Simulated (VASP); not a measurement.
# TaF (P4mm) in VASP: relaxation of cell and atoms with PBE

Aim: the relaxation of cell and atoms of TaF with PBE.

Program: VASP 6.6.1. These are calculated values, not measurements. Logs are shortened: lines on timing, memory, paths and dates and some standing lists are left out, and cuts for length are marked.

**1. The cell of the first run**

It takes space group P4mm (No. 99, tetragonal). Conventional cell: a = 3.310 Å, b = 3.310 Å, c = 2.478 Å, α = 90.00°, β = 90.00°, γ = 90.00°. Within 3.4 Å of Ta (site symmetry 4mm) lie 8 F at 2.47 to 2.88 Å and 6 Ta at 2.48 to 3.31 Å. F (site symmetry 4mm) has 8 Ta at 2.47 to 2.88 Å and 6 F at 2.48 to 3.31 Å within 3.4 Å.

The cell was generated, and may not be a known phase.

**2. Relaxation of cell and atoms, PBE**

The input, INCAR:

```
  PREC = Accurate
  ENCUT = 600
  EDIFF = 1E-7
  ISMEAR = 0
  SIGMA = 0.2
  LREAL = F
  LASPH = T
  NELM = 120
  ALGO = Normal
  ISIF = 3
  LWAVE = F
  LCHARG = F
  GGA = PE
  IBRION = 2
  NSW = 36
  EDIFFG = -0.08
  GGA_COMPAT = F
  NELMIN = 4
```

The input, KPOINTS:

```
Automatic mesh
0
Gamma
  6 6 8
```

The input, POSCAR:

```
TaF
1.0
    3.3102827600      0.0000000000      0.0000000000
    0.0000000000      3.3102827600      0.0000000000
    0.0000000000      0.0000000000      2.4776695500
Ta F
1 1
Direct
    0.5000000000      0.5000000000      0.1027487400
    0.0000000000      0.0000000000      0.4260646700
```

Potentials or basis: VASP PAW PBE potentials, release 64 (Ta_pv, F).

Command:

```sh
$ cat potpaw_PBE.64/Ta_pv/POTCAR potpaw_PBE.64/F/POTCAR > POTCAR
$ mpirun -np 1 vasp_std > vasp.out
```

OUTCAR:

```text
PREC = Accurate
   ENCUT = 600
   EDIFF = 1E-7
   ISMEAR = 0
   LREAL = F
   LASPH = T
   NELM = 120
   ISIF = 3
   GGA = PE
   IBRION = 2
   NSW = 36
   EDIFFG = -0.08
   NELMIN = 4

 ion  position               nearest neighbor table
   1  0.500  0.500  0.103-   2 2.47   2 2.47   2 2.47   2 2.47
   2  0.000  0.000  0.426-   1 2.47   1 2.47   1 2.47   1 2.47

  LATTYP: Found a simple tetragonal cell.
 ALAT       =     3.3102827600
 C/A-ratio  =     0.7484767102

  Lattice vectors:

 A1 = (   3.3102827600,   0.0000000000,   0.0000000000)
 A2 = (   0.0000000000,   3.3102827600,   0.0000000000)
 A3 = (   0.0000000000,   0.0000000000,   2.4776695500)

Analysis of symmetry for initial positions (statically):
=====================================================================
 Subroutine PRICEL returns:
 Original cell was already a primitive cell.

 Routine SETGRP: Setting up the symmetry group for a
 simple tetragonal supercell.

 Subroutine GETGRP returns: Found  8 space group operations
 (whereof  8 operations were pure point group operations)
 out of a pool of 16 trial point group operations.

The static configuration has the point symmetry C_4v.

Analysis of symmetry for dynamics (positions and initial velocities):
=====================================================================
 Subroutine PRICEL returns:
 Original cell was already a primitive cell.

 Routine SETGRP: Setting up the symmetry group for a
 simple tetragonal supercell.

 Subroutine GETGRP returns: Found  8 space group operations
 (whereof  8 operations were pure point group operations)
 out of a pool of 16 trial point group operations.

The dynamic configuration has the point symmetry C_4v.

 Subroutine INISYM returns: Found  8 space group operations
 (whereof  8 operations are pure point group operations),
 and found     1 'primitive' translations

----------------------------------------------------------------------------------------

                                     Primitive cell

  volume of cell :      27.1502

  direct lattice vectors                    reciprocal lattice vectors
     3.310282760  0.000000000  0.000000000     0.302088997  0.000000000  0.000000000
     0.000000000  3.310282760  0.000000000     0.000000000  0.302088997  0.000000000
     0.000000000  0.000000000  2.477669550     0.000000000  0.000000000  0.403605073

  length of vectors
     3.310282760  3.310282760  2.477669550     0.302088997  0.302088997  0.403605073

  position of ions in fractional coordinates (direct lattice)
     0.500000000  0.500000000  0.102748740
     0.000000000  0.000000000  0.426064670

  ion indices of the primitive-cell ions
   primitive index   ion index
                 1           1
                 2           2

----------------------------------------------------------------------------------------

 KPOINTS: Automatic mesh

Automatic generation of k-mesh.
 Grid dimensions read from file:
 generate k-points for:    6    6    8

 Generating k-lattice:

  Cartesian coordinates                     Fractional coordinates (reciprocal lattice)
     0.050348166  0.000000000  0.000000000     0.166666667  0.000000000  0.000000000
     0.000000000  0.050348166  0.000000000     0.000000000  0.166666667  0.000000000
     0.000000000  0.000000000  0.050450634     0.000000000  0.000000000  0.125000000

  Length of vectors
     0.050348166  0.050348166  0.050450634

  Shift w.r.t. Gamma in fractional coordinates (k-lattice)
     0.000000000  0.000000000  0.000000000

 Subroutine IBZKPT returns following result:
 ===========================================

 Found     50 irreducible k-points:

 Following reciprocal coordinates:
            Coordinates               Weight
  0.000000  0.000000  0.000000      1.000000
  0.166667  0.000000  0.000000      4.000000
  0.333333  0.000000  0.000000      4.000000
  0.500000  0.000000  0.000000      2.000000
  0.166667  0.166667  0.000000      4.000000
  0.333333  0.166667  0.000000      8.000000
[... 16 lines left out ...]
  0.333333  0.000000  0.250000      8.000000
  0.500000  0.000000  0.250000      4.000000
 [... further k-points ...]
   k-points           NKPTS =     50   k-points in BZ     NKDIM =     50   number of bands    NBANDS=     13
   number of dos      NEDOS =    301   number of ions     NIONS =      2
   total plane-waves  NPLWV =  15680
   dimension x,y,z NGX =    28 NGY =   28 NGZ =   20
   dimension x,y,z NGXF=    56 NGYF=   56 NGZF=   40
   ions per type =               1   1
   NGX,Y,Z   is equivalent  to a cutoff of  14.06, 14.06, 13.42 a.u.
   NGXF,Y,Z  is equivalent  to a cutoff of  28.12, 28.12, 26.84 a.u.
 SYSTEM =  unknown system
   PREC   = accura    normal or accurate (medium, high low for compatibility)
   ISTART =      0    job   : 0-new  1-cont  2-samecut
   ICHARG =      2    charge: 1-file 2-atom 10-const
   ISPIN  =      1    spin polarized calculation?
   LNONCOLLINEAR =      F non collinear calculations
   LSORBIT =      F    spin-orbit coupling
   LASPH  =      T    aspherical Exc in radial PAW
   ENCUT  =  600.0 eV  44.10 Ry    6.64 a.u.   6.61  6.61  4.95*2*pi/ulx,y,z
   NELM   =    120;   NELMIN=  4; NELMDL= -5     # of ELM steps
   EDIFF  = 0.1E-06   stopping-criterion for ELM
   LREAL  =      F    real-space projection
   EDIFFG = -.8E-01   stopping-criterion for IOM
   NSW    =     36    number of steps for IOM
   IBRION =      2    ionic relax: 0-MD 1-quasi-New 2-CG
   NFREE  =      1    steps in history (QN), initial steepest desc. (CG)
   ISIF   =      3    stress and relaxation
   ISYM   =      2    0-nonsym 1-usesym 2-fastsym
   POTIM  = 0.5000    time-step for ionic-motion
   TEBEG  =    0.0;   TEEND  =   0.0 temperature during run
   PSTRESS=    0.0 pullay stress
   NELECT =      18.0000    total number of electrons
   NUPDOWN=      -1.0000    fix difference up-down
   EMIN   =  10.00;   EMAX   =-10.00  energy-range for DOS
   EFERMI =   0.00;   METHOD = LEGACY
   ISMEAR =     0;   SIGMA  =   0.20  broadening in eV -4-tet -1-fermi 0-gaus
   EFERMI_NEDOS =   21; number of points for ismear=-14 and -15
   IALGO  =     38    algorithm
   IMIX   =      4    mixing-type and parameters
     AMIX     =   0.40;   BMIX     =  1.00
     AMIX_MAG =   1.60;   BMIX_MAG =  1.00
  volume/ion in A,a.u.               =      13.58        91.61
  Fermi-wavevector in a.u.,A,eV,Ry     =   1.427495  2.697574 27.725148  2.037741
  Thomas-Fermi vector in A             =   2.547658
   LORBIT       =      0    0 simple, 1 ext, 2 COOP (PROOUT), +10 PAW based schemes
   GGA     = PE    functional components
   LHFCALC =     F    Hartree Fock is set to
   AEXX    =    0.0000 exact exchange contribution
   IVDW    =     0    specifies the selected vdW correction
   LEPSILON=     F    determine dielectric tensor
   LRPA    =     F    only Hartree local field effects (RPA)
 conjugate gradient relaxation of ions
 non-spin polarized calculation
 Gauss-broadening in eV      SIGMA  =   0.20
  energy-cutoff  :      600.00
  volume of cell :       27.15
 maximum number of plane-waves:       932
 NGX is ok and might be reduce to    28

--------------------------------------- Ionic step        1  -------------------------------------------

 number of electron      18.0000000 magnetization

 Free energy of the ion-electron system (eV)
  ---------------------------------------------------
  ext. energy  EPLUGINS =         0.00000000
  ---------------------------------------------------
  free energy    TOTEN  =       -13.50594905 eV

  energy without entropy =      -13.47825673  energy(sigma->0) =      -13.49210289

------------------------ aborting loop because EDIFF is reached ----------------------------------------

  FORCE on cell =-STRESS in cart. coord.  units (eV):
  Direction    XX          YY          ZZ          XY          YZ          ZX
  --------------------------------------------------------------------------------------
  -------------------------------------------------------------------------------------
  Total       -0.1427760     -0.1427760      3.6592638      0.0000000      0.0000000     -0.0000000
  in kB       -8.4254313     -8.4254313    215.9388267      0.0000000      0.0000000     -0.0000000
  external PRESSURE =      66.3626547 kB  Pullay stress =       0.0000000 kB
[... 57 lines left out ...]
  energy  without entropy=      -13.8465998489  energy(sigma->0) =      -13.86118879

--------------------------------------- Ionic step        3  -------------------------------------------

 number of electron      18.0000000 magnetization

 E-fermi :   4.7482     XC(G=0): -11.2036

 val. band max:        4.6564675254   @ k =   0.3333   0.3333   0.2500
 cond. band min:       4.7903283552   @ k =   0.1667   0.1667   0.5000
 fundamental gap:      0.1338608299
 Fermi energy:         4.7482444584

 k-point     1 :       0.0000    0.0000    0.0000
  band No.  band energies     occupation
      1     -30.7750      2.00000
      2     -30.7750      2.00000
      3     -30.2198      2.00000
      4     -21.0410      2.00000
      5      -2.4320      2.00000
      6      -2.4320      2.00000
      7      -1.6815      2.00000
      8       0.0994      2.00000
      9       2.0515      2.00000
     10       3.6691      2.00000
     11       6.4680      0.00000
     12       8.0157      0.00000
     13       8.0157      0.00000
[... 397 lines left out ...]
  FREE ENERGIE OF THE ION-ELECTRON SYSTEM (eV)
  ---------------------------------------------------
  free  energy   TOTEN  =       -14.0030010707 eV

  energy  without entropy=      -13.9754268361  energy(sigma->0) =      -13.98921395

[... ionic steps 4 to 12 ...]

--------------------------------------- Ionic step       13  -------------------------------------------

 number of electron      18.0000003 magnetization

------------------------ aborting loop because EDIFF is reached ----------------------------------------

  FORCE on cell =-STRESS in cart. coord.  units (eV):
  Direction    XX          YY          ZZ          XY          YZ          ZX
  --------------------------------------------------------------------------------------
  -------------------------------------------------------------------------------------
  Total       -0.0489045     -0.0489045     -0.0512526      0.0000000     -0.0000000      0.0000000
  in kB       -2.8060136     -2.8060136     -2.9407403      0.0000000     -0.0000000      0.0000000
  external PRESSURE =      -2.8509225 kB  Pullay stress =       0.0000000 kB
[... 57 lines left out ...]
  energy  without entropy=      -14.5980629852  energy(sigma->0) =      -14.60536036

--------------------------------------- Ionic step       15  -------------------------------------------

 number of electron      18.0000005 magnetization

 Free energy of the ion-electron system (eV)
  ---------------------------------------------------
  ext. energy  EPLUGINS =         0.00000000
  ---------------------------------------------------
  free energy    TOTEN  =       -14.61307410 eV

  energy without entropy =      -14.59855744  energy(sigma->0) =      -14.60581577

 E-fermi :   5.8467     XC(G=0): -11.7703

 val. band max:        5.7852064901   @ k =   0.1667   0.1667   0.1250
 cond. band min:       5.8933560920   @ k =   0.3333   0.0000   0.3750
 fundamental gap:      0.1081496019
 Fermi energy:         5.8467039619

 k-point     1 :       0.0000    0.0000    0.0000
  band No.  band energies     occupation
      1     -29.6111      2.00000
      2     -29.6110      2.00000
      3     -28.5176      2.00000
      4     -21.1423      2.00000
      5      -2.4395      2.00000
      6      -2.4395      2.00000
      7      -0.6619      2.00000
      8       0.6199      2.00000
      9       2.4890      2.00000
     10       4.6546      2.00000
     11       7.2719      0.00000
     12       9.8848      0.00000
     13       9.8848      0.00000
[... 397 lines left out ...]
  FREE ENERGIE OF THE ION-ELECTRON SYSTEM (eV)
  ---------------------------------------------------
  free  energy   TOTEN  =       -14.6130741029 eV

  energy  without entropy=      -14.5985574417  energy(sigma->0) =      -14.60581577

 reached required accuracy - stopping structural energy minimisation
```

Run time: 3.3 min. Hardware: 1 thread of Intel Xeon 8481C, shared host; peak memory 0.17 GiB.

What came out:

* Free energy: -14.6131 eV
* Relaxed volume: 13.92 Å³/atom
* Relaxed cell: a = 3.224 Å, b = 3.224 Å, c = 2.679 Å, α = 90.00°, β = 90.00°, γ = 90.00°
* Space group after relaxing (to 0.1 Å): P4/mmm (No. 123)
* Energy gained by relaxing: 553.6 meV/atom
* Ionic steps: 15
* Pressure after relaxing: 0.2 GPa
* Largest force after relaxing: 0.066 eV/Å
* Band gap on the k mesh: zero (bands 9 and 10 overlap by 2.31 eV)

Forces in eV/Å, atoms in the order of the input:
```
Ta   0.000  0.000  0.066
F    0.000  0.000 -0.066
```

The path:
```csv
step,energy change (eV),largest force (eV/Å),pressure (GPa),volume (Å³)
1,0.0000,1.4226,6.64,27.15
2,-0.3698,1.3927,-4.64,29.34
3,-0.4971,1.1500,-11.19,31.29
4,-0.7056,0.7625,-3.41,29.52
5,-0.7115,0.6759,-1.60,29.22
6,-0.8292,0.7628,0.31,28.52
7,-1.0114,0.6058,8.85,26.33
8,-1.0507,0.2828,4.72,26.95
9,-1.0516,0.2251,4.08,27.06
10,-1.0954,0.1609,0.64,27.69
11,-1.1042,0.1105,-1.62,28.18
12,-1.1043,0.1130,-1.51,28.15
13,-1.1065,0.0912,-0.29,27.92
14,-1.1067,0.0832,0.18,27.84
15,-1.1071,0.0658,0.16,27.84
```

Final structure:
```yaml
crystal:
  lattice:
    - [3.22367, 0.00000, 0.00000]
    - [0.00000, 3.22367, 0.00000]
    - [0.00000, 0.00000, 2.67904]
  atoms:
    - { symbol: Ta, position: [0.50000, 0.50000, 0.26082] }
    - { symbol: F, position: [0.00000, 0.00000, 0.26800] }
```

Caveat: spin-orbit coupling is left out, which moves the levels of the heavy elements; the relaxation stopped at a loose force limit of 0.08 eV/Å, so its end isn't a converged minimum.

The gap in the log of VASP goes by the Fermi energy; the results here count the filled bands.